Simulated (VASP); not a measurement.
# MgSe (F-43m) in VASP: further runs

MgSe is run at these levels: PBEsol; tasks: single point.

All numbers are computed with VASP 6.6.1; they aren't measurements. Logs are shortened: lines on timing, memory, paths and dates and some standing lists are left out, and cuts for length are marked.

## 1. The cell of the first run

Symmetry: F-43m, No. 216, cubic system. The conventional cell has a = 5.937 Å, b = 5.937 Å, c = 5.937 Å, α = 90.00°, β = 90.00°, γ = 90.00°. Mg (site symmetry -43m) has 4 Se at 2.57 Å within 3.4 Å. Within 3.4 Å of Se (site symmetry -43m) lie 4 Mg at 2.57 Å.

## 2. Single point, PBEsol

File INCAR:

```
SYSTEM = MgSe
  PREC = Accurate
  ENCUT = 600
  EDIFF = 1E-6
  ISMEAR = 0
  SIGMA = 0.02
  LREAL = .False.
  LASPH = .True.
  NELM = 120
  ALGO = Normal
  ISIF = 2
  LWAVE = .False.
  LCHARG = .False.
  GGA = PS
  NBANDS = 11
  GGA_COMPAT = .False.
```

File KPOINTS:

```
Automatic mesh
0
Gamma
  8 8 8
  0 0 0
```

File POSCAR:

```
MgSe
1.0
    0.0000000000      2.9684320688      2.9684320688
    2.9684320688      0.0000000000      2.9684320688
    2.9684320688      2.9684320688      0.0000000000
Mg Se
1 1
Direct
    0.0000000000      0.0000000000      0.0000000000
    0.2500000000      0.2500000000      0.2500000000
```

Potentials or basis: VASP PAW PBE potentials, release 64 (Mg, Se).

Started as:

```bash
$ cat potpaw_PBE.64/Mg/POTCAR potpaw_PBE.64/Se/POTCAR > POTCAR
$ mpirun -np 1 vasp_std > vasp.out
```

OUTCAR:

```text
SYSTEM = MgSe
   PREC = Accurate
   ENCUT = 600
   EDIFF = 1E-6
   ISMEAR = 0
   LREAL = .False.
   LASPH = .True.
   NELM = 120
   ISIF = 2
   GGA = PS

 ion  position               nearest neighbor table
   1  0.000  0.000  0.000-   2 2.57   2 2.57   2 2.57   2 2.57
   2  0.250  0.250  0.250-   1 2.57   1 2.57   1 2.57   1 2.57

  LATTYP: Found a face centered cubic cell.
 ALAT       =     5.9368641376

  Lattice vectors:

 A1 = (   0.0000000000,   2.9684320688,   2.9684320688)
 A2 = (   2.9684320688,   0.0000000000,   2.9684320688)
 A3 = (   2.9684320688,   2.9684320688,   0.0000000000)

Analysis of symmetry for initial positions (statically):
=====================================================================
 Subroutine PRICEL returns:
 Original cell was already a primitive cell.

 Routine SETGRP: Setting up the symmetry group for a
 face centered cubic supercell.

 Subroutine GETGRP returns: Found 24 space group operations
 (whereof 24 operations were pure point group operations)
 out of a pool of 48 trial point group operations.

The static configuration has the point symmetry T_d .

Analysis of symmetry for dynamics (positions and initial velocities):
=====================================================================
 Subroutine PRICEL returns:
 Original cell was already a primitive cell.

 Routine SETGRP: Setting up the symmetry group for a
 face centered cubic supercell.

 Subroutine GETGRP returns: Found 24 space group operations
 (whereof 24 operations were pure point group operations)
 out of a pool of 48 trial point group operations.

The dynamic configuration has the point symmetry T_d .

 Subroutine INISYM returns: Found 24 space group operations
 (whereof 24 operations are pure point group operations),
 and found     1 'primitive' translations

----------------------------------------------------------------------------------------

                                     Primitive cell

  volume of cell :      52.3132

  direct lattice vectors                    reciprocal lattice vectors
     0.000000000  2.968432069  2.968432069    -0.168439091  0.168439091  0.168439091
     2.968432069  0.000000000  2.968432069     0.168439091 -0.168439091  0.168439091
     2.968432069  2.968432069  0.000000000     0.168439091  0.168439091 -0.168439091

  length of vectors
     4.197996891  4.197996891  4.197996891     0.291745064  0.291745064  0.291745064

  position of ions in fractional coordinates (direct lattice)
     0.000000000  0.000000000  0.000000000
     0.250000000  0.250000000  0.250000000

  ion indices of the primitive-cell ions
   primitive index   ion index
                 1           1
                 2           2

----------------------------------------------------------------------------------------

 KPOINTS: Automatic mesh

Automatic generation of k-mesh.
 Grid dimensions read from file:
 generate k-points for:    8    8    8

 Generating k-lattice:

  Cartesian coordinates                     Fractional coordinates (reciprocal lattice)
    -0.021054886  0.021054886  0.021054886     0.125000000  0.000000000  0.000000000
     0.021054886 -0.021054886  0.021054886     0.000000000  0.125000000  0.000000000
     0.021054886  0.021054886 -0.021054886     0.000000000  0.000000000  0.125000000

  Length of vectors
     0.036468133  0.036468133  0.036468133

  Shift w.r.t. Gamma in fractional coordinates (k-lattice)
     0.000000000  0.000000000  0.000000000

 Subroutine IBZKPT returns following result:
 ===========================================

 Found     29 irreducible k-points:

 Following reciprocal coordinates:
            Coordinates               Weight
  0.000000  0.000000  0.000000      1.000000
  0.125000  0.000000  0.000000      8.000000
  0.250000  0.000000  0.000000      8.000000
  0.375000  0.000000  0.000000      8.000000
  0.500000  0.000000  0.000000      4.000000
  0.125000  0.125000  0.000000      6.000000
[... 16 lines left out ...]
  0.500000  0.250000  0.125000     48.000000
 -0.375000  0.250000  0.125000     24.000000
 [... further k-points ...]
   k-points           NKPTS =     29   k-points in BZ     NKDIM =     29   number of bands    NBANDS=     11
   number of dos      NEDOS =    301   number of ions     NIONS =      2
   total plane-waves  NPLWV =  46656
   dimension x,y,z NGX =    36 NGY =   36 NGZ =   36
   dimension x,y,z NGXF=    72 NGYF=   72 NGZF=   72
   ions per type =               1   1
   NGX,Y,Z   is equivalent  to a cutoff of  14.26, 14.26, 14.26 a.u.
   NGXF,Y,Z  is equivalent  to a cutoff of  28.51, 28.51, 28.51 a.u.
 SYSTEM =  MgSe
   PREC   = accura    normal or accurate (medium, high low for compatibility)
   ISTART =      0    job   : 0-new  1-cont  2-samecut
   ICHARG =      2    charge: 1-file 2-atom 10-const
   ISPIN  =      1    spin polarized calculation?
   LNONCOLLINEAR =      F non collinear calculations
   LSORBIT =      F    spin-orbit coupling
   LASPH  =      T    aspherical Exc in radial PAW
   ENCUT  =  600.0 eV  44.10 Ry    6.64 a.u.   8.38  8.38  8.38*2*pi/ulx,y,z
   NELM   =    120;   NELMIN=  2; NELMDL= -5     # of ELM steps
   EDIFF  = 0.1E-05   stopping-criterion for ELM
   LREAL  =      F    real-space projection
   EDIFFG = 0.1E-04   stopping-criterion for IOM
   NSW    =      0    number of steps for IOM
   IBRION =     -1    ionic relax: 0-MD 1-quasi-New 2-CG
   NFREE  =      0    steps in history (QN), initial steepest desc. (CG)
   ISIF   =      2    stress and relaxation
   ISYM   =      2    0-nonsym 1-usesym 2-fastsym
   POTIM  = 0.5000    time-step for ionic-motion
   TEBEG  =    0.0;   TEEND  =   0.0 temperature during run
   PSTRESS=    0.0 pullay stress
   NELECT =       8.0000    total number of electrons
   NUPDOWN=      -1.0000    fix difference up-down
   EMIN   =  10.00;   EMAX   =-10.00  energy-range for DOS
   EFERMI =   0.00;   METHOD = LEGACY
   ISMEAR =     0;   SIGMA  =   0.02  broadening in eV -4-tet -1-fermi 0-gaus
   EFERMI_NEDOS =   21; number of points for ismear=-14 and -15
   IALGO  =     38    algorithm
   IMIX   =      4    mixing-type and parameters
     AMIX     =   0.40;   BMIX     =  1.00
     AMIX_MAG =   1.60;   BMIX_MAG =  1.00
  volume/ion in A,a.u.               =      26.16       176.51
  Fermi-wavevector in a.u.,A,eV,Ry     =   0.875456  1.654372 10.427824  0.766423
  Thomas-Fermi vector in A             =   1.995129
   LORBIT       =      0    0 simple, 1 ext, 2 COOP (PROOUT), +10 PAW based schemes
   GGA     = PS    functional components
   LHFCALC =     F    Hartree Fock is set to
   AEXX    =    0.0000 exact exchange contribution
   IVDW    =     0    specifies the selected vdW correction
   LEPSILON=     F    determine dielectric tensor
   LRPA    =     F    only Hartree local field effects (RPA)
 non-spin polarized calculation
 Gauss-broadening in eV      SIGMA  =   0.02
  energy-cutoff  :      600.00
  volume of cell :       52.31
 maximum number of plane-waves:      1807
 NGX is ok and might be reduce to    36
   NGX = 17   NGY = 17   NGZ = 17

 number of electron       8.0000000 magnetization

 Free energy of the ion-electron system (eV)
  ---------------------------------------------------
  ext. energy  EPLUGINS =         0.00000000
  ---------------------------------------------------
  free energy    TOTEN  =        -8.00604603 eV

  energy without entropy =       -8.00604603  energy(sigma->0) =       -8.00604603

 E-fermi :   0.7133     XC(G=0):  -8.3733

 val. band max:        0.6099503525   @ k =   0.0000   0.0000   0.0000
 cond. band min:       3.1324200617   @ k =   0.0000   0.0000   0.0000
 fundamental gap:      2.5224697092
 Fermi energy:         0.7132782996

 k-point     1 :       0.0000    0.0000    0.0000
  band No.  band energies     occupation
      1     -11.0303      2.00000
      2       0.6100      2.00000
      3       0.6100      2.00000
      4       0.6100      2.00000
      5       3.1324      0.00000
      6       7.6793      0.00000
      7       7.6793      0.00000
      8       7.6793      0.00000
      9      10.8690      0.00000
     10      10.8690      0.00000
     11      12.1808      0.00000

 k-point     2 :       0.1250    0.0000    0.0000
  band No.  band energies     occupation
      1     -10.9562      2.00000
      2      -0.1859      2.00000
      3       0.5488      2.00000
      4       0.5488      2.00000
      5       3.8901      0.00000
      6       7.5071      0.00000
      7       7.8551      0.00000
      8       7.8551      0.00000
      9      10.3051      0.00000
     10      10.3051      0.00000
     11      12.1439      0.00000

 k-point     3 :       0.2500    0.0000    0.0000
  band No.  band energies     occupation
      1     -10.7660      2.00000
      2      -1.4040      2.00000
      3       0.4118      2.00000
      4       0.4118      2.00000
      5       4.6991      0.00000
      6       7.7041      0.00000
      7       7.9311      0.00000
      8       7.9311      0.00000
      9      10.2831      0.00000
     10      10.2831      0.00000
     11      11.3349      0.00000

 k-point     4 :       0.3750    0.0000    0.0000
  band No.  band energies     occupation
      1     -10.5562      2.00000
      2      -2.3149      2.00000
      3       0.2877      2.00000
      4       0.2877      2.00000
      5       4.8000      0.00000
      6       7.6271      0.00000
      7       7.6271      0.00000
      8       8.4127      0.00000
      9      11.3692      0.00000
     10      11.5390      0.00000
     11      11.5390      0.00000

 k-point     5 :       0.5000    0.0000    0.0000
  band No.  band energies     occupation
      1     -10.4624      2.00000
      2      -2.6523      2.00000
      3       0.2395      2.00000
      4       0.2395      2.00000
      5       4.7551      0.00000
      6       7.4725      0.00000
      7       7.4725      0.00000
      8       8.6385      0.00000
      9      12.0750      0.00000
     10      13.3889      0.00000
     11      13.3889      0.00000
[... 211 lines left out ...]
 k-point    21 :       0.5000    0.5000    0.0000
  band No.  band energies     occupation
      1     -10.2774      2.00000
      2      -2.3671      2.00000
      3      -0.5170      2.00000
      4      -0.5170      2.00000
      5       3.8944      0.00000
      6       5.4288      0.00000
      7      11.2478      0.00000
      8      11.8137      0.00000
      9      11.8137      0.00000
     10      14.2002      0.00000
     11      14.2002      0.00000

 k-point    22 :       0.3750    0.2500    0.1250
  band No.  band energies     occupation
      1     -10.6193      2.00000
      2      -1.6204      2.00000
      3      -0.3195      2.00000
      4       0.1836      2.00000
      5       5.6170      0.00000
      6       6.6409      0.00000
      7       7.4774      0.00000
      8       8.9723      0.00000
      9       9.6199      0.00000
     10      12.1805      0.00000
     11      13.7715      0.00000

 k-point    23 :       0.5000    0.2500    0.1250
  band No.  band energies     occupation
      1     -10.4458      2.00000
      2      -2.1100      2.00000
      3      -0.6937      2.00000
      4      -0.0084      2.00000
      5       5.8915      0.00000
      6       6.5792      0.00000
      7       7.7877      0.00000
      8       8.9196      0.00000
      9      10.6696      0.00000
     10      12.7554      0.00000
     11      13.6998      0.00000

 k-point    24 :      -0.3750    0.2500    0.1250
  band No.  band energies     occupation
      1     -10.3695      2.00000
      2      -2.3166      2.00000
      3      -0.8066      2.00000
      4      -0.1093      2.00000
      5       5.9561      0.00000
      6       6.3334      0.00000
      7       8.6522      0.00000
      8       8.8735      0.00000
      9      10.8105      0.00000
     10      12.4274      0.00000
     11      14.0034      0.00000

 [... further k-points ...]
[... 5 lines left out ...]
  --------------------------------------------------------------------------------------
  -------------------------------------------------------------------------------------
  Total        0.0009335      0.0009335      0.0009335      0.0000000      0.0000000      0.0000000
  in kB        0.0285902      0.0285902      0.0285902      0.0000000      0.0000000      0.0000000
  external PRESSURE =       0.0285902 kB  Pullay stress =       0.0000000 kB

 VOLUME and BASIS-vectors are now :
 -----------------------------------------------------------------------------
  energy-cutoff  :      600.00
  volume of cell :       52.31
      direct lattice vectors                 reciprocal lattice vectors
     0.000000000  2.968432069  2.968432069    -0.168439091  0.168439091  0.168439091
     2.968432069  0.000000000  2.968432069     0.168439091 -0.168439091  0.168439091
     2.968432069  2.968432069  0.000000000     0.168439091  0.168439091 -0.168439091

 POSITION                                       TOTAL-FORCE (eV/Angst)
 -----------------------------------------------------------------------------------
      0.00000      0.00000      0.00000        -0.000000     -0.000000     -0.000000
      1.48422      1.48422      1.48422         0.000000      0.000000      0.000000
 -----------------------------------------------------------------------------------
    total drift:                                0.000000      0.000000      0.000000

  FREE ENERGIE OF THE ION-ELECTRON SYSTEM (eV)
  ---------------------------------------------------
  free  energy   TOTEN  =        -8.0060460278 eV

  energy  without entropy=       -8.0060460278  energy(sigma->0) =       -8.00604603
```

It took 36 s on 1 thread of Intel Xeon 8259CL, shared host; peak memory 0.21 GiB.

What came out:

```yaml
Free_energy: -8.0060 eV
Pressure: 0.0 GPa
Band_gap_on_the_k_mesh: 2.52 eV
```

Levels at points of the mesh, in eV from the valence-band top:
```
           k point  band 1  band 2  band 3  band 4  band 5  band 6  band 7  band 8
(0.00, 0.00, 0.00)  -11.64    0.00    0.00    0.00    2.52    7.07    7.07    7.07
(0.50, 0.00, 0.00)  -11.07   -3.26   -0.37   -0.37    4.15    6.86    6.86    8.03
(0.50, 0.50, 0.00)  -10.89   -2.98   -1.13   -1.13    3.28    4.82   10.64   11.20
```

Caveat: the PAW data sets were made with another functional, which shifts forces and pressure a little.

(Continued in part 2 of 2.)
